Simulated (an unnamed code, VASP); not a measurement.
# Two plane-wave programs on BN

```
CELL_PARAMETERS angstrom
2.51667 0.00000 0.00000
-1.25834 2.17950 0.00000
0.00000 0.00000 6.92434
ATOMIC_POSITIONS crystal
B 0.33333 0.66667 0.25000
B 0.66667 0.33333 0.75000
N 0.33333 0.66667 0.75000
N 0.66667 0.33333 0.25000
```

Alike in both runs: functional r2SCAN; k mesh 12 × 12 × 4; occupations fermi-dirac, width 0.02 eV; no spin polarisation.

The unnamed code relaxed the structure, and its values are those at the end. VASP's run is a single point on that final structure, the one shown.

|  | VASP | unnamed code |
| --- | --- | --- |
| version | VASP 6.6.1 | unnamed code |
| potentials or method | VASP PAW PBE potentials, release 64 (B, N) | PAW plane waves |
| plane-wave cutoff (eV) | 660 | 500 |
| valence electrons in the cell | 16 | 16 |

|  | VASP | unnamed code | unnamed code less VASP |
| --- | --- | --- | --- |
| gap on the k mesh at the Fermi level (eV) | 4.90 | 4.86 | -0.040 |
| pressure (GPa) | -4.0 | -4.6 | -0.63 |

VASP's potentials were made for PBE, not for r2SCAN. The unnamed code's warnings: stress scf threshold loose.

Run times:

- unnamed code: 7.3 s of wall time on 2 threads of an Intel Xeon 6975P-C (Granite Rapids), started by `dft run input.yaml --threads 2 --pin off --max-ram 5120MiB --backend cpu --events-out ev --progress --plain --runs-dir out`.

Each run was timed once on a host shared with other jobs, which can slow it. The unnamed code's time covers its whole relaxation. The unnamed code was a development build.
